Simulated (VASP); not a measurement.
A run of VASP 6.6.1:

File INCAR:

```
SYSTEM = ThBr2
ALGO = Normal ; EDIFF = 1E-6
ENCUT = 520 ; GGA = PS
ISIF = 2 ; ISMEAR = 0
LASPH = .True. ; LCHARG = .False.
LREAL = .False. ; LWAVE = .False.
NBANDS = 20 ; NELM = 100
PREC = Accurate ; SIGMA = 0.05
```

KPOINTS

```
k-points
0
Gamma
  8 8 8
  0 0 0
```

POSCAR

```
ThBr2
1.0
    0.0000000000      3.4963524985      3.4963524985
    3.4963524985      0.0000000000      3.4963524985
    3.4963524985      3.4963524985      0.0000000000
Th Br
1 2
Direct
    0.0000000000      0.0000000000      0.0000000000
    0.2500000000      0.2500000000      0.2500000000
    0.7500000000      0.7500000000      0.7500000000
```

Potentials or basis: VASP PAW PBE potentials, release 64 (Th, Br).

Run with:

```sh
$ cat potpaw_PBE.64/Th/POTCAR potpaw_PBE.64/Br/POTCAR > POTCAR
$ mpirun -np 1 vasp_std > vasp.out
```

Hardware: 1 thread of AMD EPYC 9R14 (Zen 4), on a shared host.

Problem. How long does it take, and how much memory?

Solution. Wall time 46 s on 1 thread of AMD EPYC 9R14 (Zen 4), with other jobs on the host, peak memory 0.24 GiB. Counts: scf iterations 14, k points 29.
